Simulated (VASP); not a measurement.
Here is a VASP 6.6.1 calculation.

Contents of INCAR:

```
SYSTEM = W
PREC = Accurate
ENCUT = 520
EDIFF = 1E-6
ISMEAR = 0
SIGMA = 0.05
LREAL = Auto
LASPH = .TRUE.
NELM = 80
ALGO = Normal
ISIF = 2
LWAVE = .FALSE.
LCHARG = .FALSE.
GGA = PE
IVDW = 12
NBANDS = 118
```

KPOINTS

```
regular mesh
0
G
  3 3 3
  0 0 0
```

POSCAR

```
W
1.0
    6.3200000000      0.0000000000      0.0000000000
    0.0000000000      6.3200000000      0.0000000000
    0.0000000000      0.0000000000      6.3200000000
W
15
Direct
   -0.2473576260      0.2473576260     -0.2473576260
    0.5000000000      0.0000000000      0.0000000000
    0.0000000000      0.5000000000      0.0000000000
    0.0000000000      0.0000000000      0.5000000000
    0.2473576260      0.2473576260      0.2473576260
    0.5000000000      0.5000000000      0.0000000000
    0.5000000000      0.0000000000      0.5000000000
    0.7526423740      0.2473576260      0.2473576260
    0.0000000000      0.5000000000      0.5000000000
    0.2473576260      0.7526423740      0.2473576260
    0.2473576260      0.2473576260      0.7526423740
    0.5000000000      0.5000000000      0.5000000000
    0.7526423740      0.7526423740      0.2473576260
    0.2473576260      0.7526423740      0.7526423740
    0.7526423740      0.7526423740      0.7526423740
```

Potentials or basis: VASP PAW PBE potentials, release 64 (W_sv).

Run with:

```bash
$ cat potpaw_PBE.64/W_sv/POTCAR > POTCAR
$ mpirun -np 1 vasp_std > vasp.out
```

Predict the largest force.

0.003 eV/Å.

Estimate the band gap on the k mesh.

zero (bands 105 and 106 overlap by 0.01 eV).

Forces on the atoms (eV/Å):
```
W   -0.002  0.002 -0.002
W    0.000  0.000  0.000
W    0.000  0.000  0.000
W    0.000  0.000  0.000
W    0.002  0.002  0.002
W    0.000  0.000  0.000
W    0.000  0.000  0.000
W   -0.002  0.002  0.002
W    0.000  0.000  0.000
W    0.002 -0.002  0.002
W    0.002  0.002 -0.002
W    0.000  0.000  0.000
W   -0.002 -0.002  0.002
W    0.002 -0.002 -0.002
W   -0.002 -0.002 -0.002
```

Caveat: spin-orbit coupling is left out, which moves the levels of the heavy elements.

A run of the PBE+D3(BJ) single point behind this (15 atoms in its input) took 2.5 min of wall time on one MPI rank of Intel Xeon Platinum 8488C (Sapphire Rapids). The host was shared with other jobs.
